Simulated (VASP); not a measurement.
# Zr3Si (R-3m) in VASP: a series of runs, part 2 of 2

VASP 6.6.1. Earlier steps stand in the parts before.

## (3) Relaxation of cell and atoms, PBE

INCAR

```
ALGO = Normal
EDIFF = 1E-6
EDIFFG = -0.04
ENCUT = 600
GGA = PE
IBRION = 2
ISIF = 3
ISMEAR = 0
LASPH = T
LCHARG = F
LREAL = F
LWAVE = F
NELM = 80
NSW = 90
PREC = Accurate
SIGMA = 0.1
```

KPOINTS

```
k-points
0
Gamma
  6 6 6
```

POSCAR

```
Zr3Si
1.0
    2.5304098200      1.4609327900      2.9638950200
   -2.5304098200      1.4609327900      2.9638950200
    0.0000000000     -2.9218655800      2.9638950200
Zr Si
3 1
Direct
    0.5000000000      0.5000000000      0.0000000000
    0.0000000000      0.5000000000      0.5000000000
    0.5000000000      0.0000000000      0.5000000000
    0.0000000000      0.0000000000      0.0000000000
```

Potentials or basis: VASP PAW PBE potentials, release 64 (Zr_sv, Si).

Launch:

```sh
> cat potpaw_PBE.64/Zr_sv/POTCAR potpaw_PBE.64/Si/POTCAR > POTCAR
> mpirun -np 1 vasp_std > vasp.out
```

OUTCAR:

```text
EDIFF = 1E-6
   EDIFFG = -0.04
   ENCUT = 600
   GGA = PE
   IBRION = 2
   ISIF = 3
   ISMEAR = 0
   LASPH = T
   LREAL = F
   NELM = 80
   NSW = 90
   PREC = Accurate

 ion  position               nearest neighbor table
   1  0.500  0.500  0.000-   2 2.53   3 2.53   3 2.53   2 2.53   4 2.53   4 2.53   4 3.30   4 3.30
                             3 3.30   2 3.30   2 3.30   3 3.30
   2  0.000  0.500  0.500-   1 2.53   4 2.53   4 2.53   1 2.53   3 2.53   3 2.53   3 3.30   3 3.30
                             1 3.30   4 3.30   1 3.30   4 3.30
   3  0.500  0.000  0.500-   1 2.53   4 2.53   1 2.53   4 2.53   2 2.53   2 2.53   2 3.30   2 3.30
                             1 3.30   4 3.30   4 3.30   1 3.30
   4  0.000  0.000  0.000-   2 2.53   3 2.53   2 2.53   3 2.53   1 2.53   1 2.53   1 3.30   1 3.30
                             2 3.30   3 3.30   3 3.30   2 3.30

  LATTYP: Found a trigonal (rhomboedric) cell.
 ALAT       =     4.1619673429
 COS(alpha) =     0.2607107555

  Lattice vectors:

 A1 = (   2.5304098200,   1.4609327900,   2.9638950200)
 A2 = (  -2.5304098200,   1.4609327900,   2.9638950200)
 A3 = (   0.0000000000,  -2.9218655800,   2.9638950200)

Analysis of symmetry for initial positions (statically):
=====================================================================
 Subroutine PRICEL returns:
 Original cell was already a primitive cell.

 Routine SETGRP: Setting up the symmetry group for a
 trigonal (rhombohedral) supercell.

 Subroutine GETGRP returns: Found 12 space group operations
 (whereof 12 operations were pure point group operations)
 out of a pool of 12 trial point group operations.

The static configuration has the point symmetry D_3d.

Analysis of symmetry for dynamics (positions and initial velocities):
=====================================================================
 Subroutine PRICEL returns:
 Original cell was already a primitive cell.

 Routine SETGRP: Setting up the symmetry group for a
 trigonal (rhombohedral) supercell.

 Subroutine GETGRP returns: Found 12 space group operations
 (whereof 12 operations were pure point group operations)
 out of a pool of 12 trial point group operations.

The dynamic configuration has the point symmetry D_3d.

 Subroutine INISYM returns: Found 12 space group operations
 (whereof 12 operations are pure point group operations),
 and found     1 'primitive' translations

----------------------------------------------------------------------------------------

                                     Primitive cell

  volume of cell :      65.7408

  direct lattice vectors                    reciprocal lattice vectors
     2.530409820  1.460932790  2.963895020     0.197596451  0.114082364  0.112464622
    -2.530409820  1.460932790  2.963895020    -0.197596451  0.114082364  0.112464622
     0.000000000 -2.921865580  2.963895020     0.000000000 -0.228164728  0.112464622

  length of vectors
     4.161967343  4.161967343  4.161967342     0.254376560  0.254376560  0.254376561

  position of ions in fractional coordinates (direct lattice)
     0.500000000  0.500000000  0.000000000
     0.000000000  0.500000000  0.500000000
     0.500000000  0.000000000  0.500000000
     0.000000000  0.000000000  0.000000000

  ion indices of the primitive-cell ions
   primitive index   ion index
                 1           1
                 2           2
                 3           3
                 4           4

----------------------------------------------------------------------------------------

 KPOINTS: k-points

Automatic generation of k-mesh.
 Grid dimensions read from file:
 generate k-points for:    6    6    6

 Generating k-lattice:

  Cartesian coordinates                     Fractional coordinates (reciprocal lattice)
     0.032932742  0.019013727  0.018744104     0.166666667  0.000000000  0.000000000
    -0.032932742  0.019013727  0.018744104     0.000000000  0.166666667  0.000000000
     0.000000000 -0.038027455  0.018744104     0.000000000  0.000000000  0.166666667

  Length of vectors
     0.042396093  0.042396093  0.042396093

  Shift w.r.t. Gamma in fractional coordinates (k-lattice)
     0.000000000  0.000000000  0.000000000

 Subroutine IBZKPT returns following result:
 ===========================================

 Found     32 irreducible k-points:

 Following reciprocal coordinates:
            Coordinates               Weight
  0.000000  0.000000  0.000000      1.000000
  0.166667 -0.000000  0.000000      6.000000
  0.333333 -0.000000 -0.000000      6.000000
  0.500000 -0.000000  0.000000      3.000000
  0.166667  0.166667  0.000000      6.000000
  0.333333  0.166667 -0.000000     12.000000
[... 16 lines left out ...]
  0.500000  0.500000  0.166667      6.000000
 -0.333333  0.500000  0.166667     12.000000
 [... further k-points ...]
   k-points           NKPTS =     32   k-points in BZ     NKDIM =     32   number of bands    NBANDS=     24
   number of dos      NEDOS =    301   number of ions     NIONS =      4
   total plane-waves  NPLWV =  46656
   dimension x,y,z NGX =    36 NGY =   36 NGZ =   36
   dimension x,y,z NGXF=    72 NGYF=   72 NGZF=   72
   ions per type =               3   1
   NGX,Y,Z   is equivalent  to a cutoff of  14.38, 14.38, 14.38 a.u.
   NGXF,Y,Z  is equivalent  to a cutoff of  28.76, 28.76, 28.76 a.u.
 SYSTEM =  unknown system
   PREC   = accura    normal or accurate (medium, high low for compatibility)
   ISTART =      0    job   : 0-new  1-cont  2-samecut
   ICHARG =      2    charge: 1-file 2-atom 10-const
   ISPIN  =      1    spin polarized calculation?
   LNONCOLLINEAR =      F non collinear calculations
   LSORBIT =      F    spin-orbit coupling
   LASPH  =      T    aspherical Exc in radial PAW
   ENCUT  =  600.0 eV  44.10 Ry    6.64 a.u.   8.31  8.31  8.31*2*pi/ulx,y,z
   NELM   =     80;   NELMIN=  2; NELMDL= -5     # of ELM steps
   EDIFF  = 0.1E-05   stopping-criterion for ELM
   LREAL  =      F    real-space projection
   EDIFFG = -.4E-01   stopping-criterion for IOM
   NSW    =     90    number of steps for IOM
   IBRION =      2    ionic relax: 0-MD 1-quasi-New 2-CG
   NFREE  =      1    steps in history (QN), initial steepest desc. (CG)
   ISIF   =      3    stress and relaxation
   ISYM   =      2    0-nonsym 1-usesym 2-fastsym
   POTIM  = 0.5000    time-step for ionic-motion
   TEBEG  =    0.0;   TEEND  =   0.0 temperature during run
   PSTRESS=    0.0 pullay stress
   NELECT =      40.0000    total number of electrons
   NUPDOWN=      -1.0000    fix difference up-down
   EMIN   =  10.00;   EMAX   =-10.00  energy-range for DOS
   EFERMI =   0.00;   METHOD = LEGACY
   ISMEAR =     0;   SIGMA  =   0.10  broadening in eV -4-tet -1-fermi 0-gaus
   EFERMI_NEDOS =   21; number of points for ismear=-14 and -15
   IALGO  =     38    algorithm
   IMIX   =      4    mixing-type and parameters
     AMIX     =   0.40;   BMIX     =  1.00
     AMIX_MAG =   1.60;   BMIX_MAG =  1.00
  volume/ion in A,a.u.               =      16.44       110.91
  Fermi-wavevector in a.u.,A,eV,Ry     =   1.387234  2.621492 26.183304  1.924419
  Thomas-Fermi vector in A             =   2.511475
   LORBIT       =      0    0 simple, 1 ext, 2 COOP (PROOUT), +10 PAW based schemes
   GGA     = PE    functional components
   LHFCALC =     F    Hartree Fock is set to
   AEXX    =    0.0000 exact exchange contribution
   IVDW    =     0    specifies the selected vdW correction
   LEPSILON=     F    determine dielectric tensor
   LRPA    =     F    only Hartree local field effects (RPA)
 conjugate gradient relaxation of ions
 non-spin polarized calculation
 Gauss-broadening in eV      SIGMA  =   0.10
  energy-cutoff  :      600.00
  volume of cell :       65.74
 maximum number of plane-waves:      2212
 NGX is ok and might be reduce to    36
   NGX = 17   NGY = 17   NGZ = 17

--------------------------------------- Ionic step        1  -------------------------------------------

 number of electron      40.0000000 magnetization

 Free energy of the ion-electron system (eV)
  ---------------------------------------------------
  ext. energy  EPLUGINS =         0.00000000
  ---------------------------------------------------
  free energy    TOTEN  =       -26.96993957 eV

  energy without entropy =      -26.93838837  energy(sigma->0) =      -26.95416397

 E-fermi :  11.6900     XC(G=0): -12.1404

 val. band max:       11.6799864714   @ k =   0.5000   0.5000   0.1667
 cond. band min:      11.6914918538   @ k =  -0.1667   0.1667   0.0000
 fundamental gap:      0.0115053824
 Fermi energy:        11.6900061313
[... 1412 lines left out ...]
  FREE ENERGIE OF THE ION-ELECTRON SYSTEM (eV)
  ---------------------------------------------------
  free  energy   TOTEN  =       -31.4683440624 eV

  energy  without entropy=      -31.4334656729  energy(sigma->0) =      -31.45090487

[... ionic steps 4 to 9 ...]

--------------------------------------- Ionic step       10  -------------------------------------------

 number of electron      40.0000000 magnetization

------------------------ aborting loop because EDIFF is reached ----------------------------------------
[... 71 lines left out ...]
--------------------------------------- Ionic step       12  -------------------------------------------

 number of electron      40.0000001 magnetization

 Free energy of the ion-electron system (eV)
  ---------------------------------------------------
  ext. energy  EPLUGINS =         0.00000000
  ---------------------------------------------------
  free energy    TOTEN  =       -32.47278332 eV

  energy without entropy =      -32.46035890  energy(sigma->0) =      -32.46657111

 E-fermi :   9.7263     XC(G=0): -11.3384

 val. band max:        9.6727081616   @ k =   0.5000   0.1667   0.1667
 cond. band min:       9.7669316779   @ k =   0.5000   0.1667   0.0000
 fundamental gap:      0.0942235163
 Fermi energy:         9.7262787294
[... 679 lines left out ...]
  FREE ENERGIE OF THE ION-ELECTRON SYSTEM (eV)
  ---------------------------------------------------
  free  energy   TOTEN  =       -32.4727833204 eV

  energy  without entropy=      -32.4603588996  energy(sigma->0) =      -32.46657111

 reached required accuracy - stopping structural energy minimisation
```

Wall time 3.9 min (1 thread of Intel Xeon 6975P-C (Granite Rapids), shared host); peak memory 0.24 GiB.

What came out:

```
Free energy                            : -32.4728 eV
Relaxed volume                         : 19.97 Å³/atom
Relaxed cell                           : a = 4.306 Å, b = 4.306 Å, c = 4.306 Å, α = 90.00°, β = 90.00°, γ = 90.00°
Space group after relaxing (to 0.05 Å) : Pm-3m (No. 221)
Energy gained by relaxing              : 1375.7 meV/atom
Ionic steps                            : 12
Pressure after relaxing                : 0.0 GPa
Band gap on the k mesh                 : zero (band 20 reaches 10.40 eV, above the bottom of band 21 at 9.20 eV)
```

The path:
| step | energy change (eV) | largest force (eV/Å) | pressure (GPa) | volume (Å³) |
| --- | --- | --- | --- | --- |
| 1 | 0.0000 | 0.0000 | 49.70 | 65.74 |
| 2 | -1.6061 | 0.0000 | -20.53 | 122.39 |
| 3 | -4.4984 | 0.0000 | -8.29 | 90.95 |
| 4 | -4.5118 | 0.0000 | -7.05 | 89.73 |
| 5 | -4.5134 | 0.0000 | -6.35 | 89.07 |
| 6 | -5.3853 | 0.0000 | -1.80 | 81.62 |
| 7 | -5.4894 | 0.0000 | 1.22 | 79.07 |
| 8 | -5.4918 | 0.0000 | 2.02 | 78.51 |
| 9 | -5.4918 | 0.0000 | 1.70 | 78.73 |
| 10 | -5.4992 | 0.0000 | -1.14 | 80.71 |
| 11 | -5.5027 | 0.0000 | -0.14 | 79.98 |
| 12 | -5.5028 | 0.0000 | 0.02 | 79.86 |

Final structure:
```yaml
crystal:
  lattice:
    - [3.04512, 1.75810, 2.48627]
    - [-3.04512, 1.75810, 2.48627]
    - [0.00000, -3.51620, 2.48627]
  atoms:
    - { symbol: Zr, position: [0.50000, 0.50000, 0.00000] }
    - { symbol: Zr, position: [0.00000, 0.50000, 0.50000] }
    - { symbol: Zr, position: [0.50000, 0.00000, 0.50000] }
    - { symbol: Si, position: [0.00000, 0.00000, 0.00000] }
```

Levels at points of the mesh, in eV from the Fermi level:
```
           k point  band 17  band 18  band 19  band 20  band 21  band 22  band 23  band 24
(0.00, 0.00, 0.00)    -1.96    -1.96    -1.96    -0.53    -0.53    -0.53     2.22     2.22
(0.50, 0.00, 0.00)    -2.45    -1.27    -0.69     0.61     0.61     0.79     0.87     1.93
(0.50, 0.50, 0.00)    -1.02    -0.66    -0.66    -0.43     0.68     0.68     1.38     2.06
(0.50, 0.50, 0.50)    -1.96    -1.96    -1.96     0.68     0.68     0.68     1.94     2.01
```

Caveat: the volume moved by over 15 % at a fixed basis, so the end points are rough.
